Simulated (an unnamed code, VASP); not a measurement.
Ga2Si: VASP beside the unnamed code

```xyz
3
Lattice="4.7963 0.0000 0.0000 -2.3981 4.1537 0.0000 0.0000 0.0000 2.6847" Properties=species:S:1:pos:R:3 pbc="T T T"
Ga    0.0000    2.7691    1.3423
Ga    2.3981    1.3846    1.3423
Si    0.0000    0.0000    0.0000
```

Alike in both runs: functional PBE; k mesh 12 × 12 × 18; occupations gaussian, width 0.1 eV; no spin polarisation.

The unnamed code relaxed the structure, and its values are those at the end. VASP's run is a single point on that final structure, the one shown.

|  | VASP | unnamed code |
| --- | --- | --- |
| version | VASP 6.6.1 | unnamed code |
| potentials or method | VASP PAW PBE potentials, release 64 (Ga_d, Si) | scalar-relativistic, plane waves, PAW |
| plane-wave cutoff (eV) | 520 | 420 |
| valence electrons in the cell | 30 | 30 |

|  | VASP | unnamed code | unnamed code less VASP |
| --- | --- | --- | --- |
| gap on the k mesh at the Fermi level (eV) | none | none | - |
| pressure (GPa) | 0.1 | 0.0 | -0.11 |

A gap of «none» marks a metal or a gap that the smearing closes. With one functional, cell and mesh, what is left measures potentials, basis and numerics.

Cost of the runs:

|  | VASP | unnamed code |
| --- | --- | --- |
| wall time | not given | 28 s |
| run on | 1 core | 1 thread |
| processor | Intel Xeon Platinum 8488C (Sapphire Rapids) | Intel Xeon 6975P-C (Granite Rapids) |
| launch command | `mpirun -np 1 vasp_std > vasp.out` | `dft run input.yaml --threads 1 --pin off --max-ram 2560MiB --backend cpu --events-out ev --progress --plain --runs-dir out` |

Each time is that of a single run on a shared host, so it is rough. The unnamed code's time covers its whole relaxation, of 5 steps. The unnamed code was a development build.
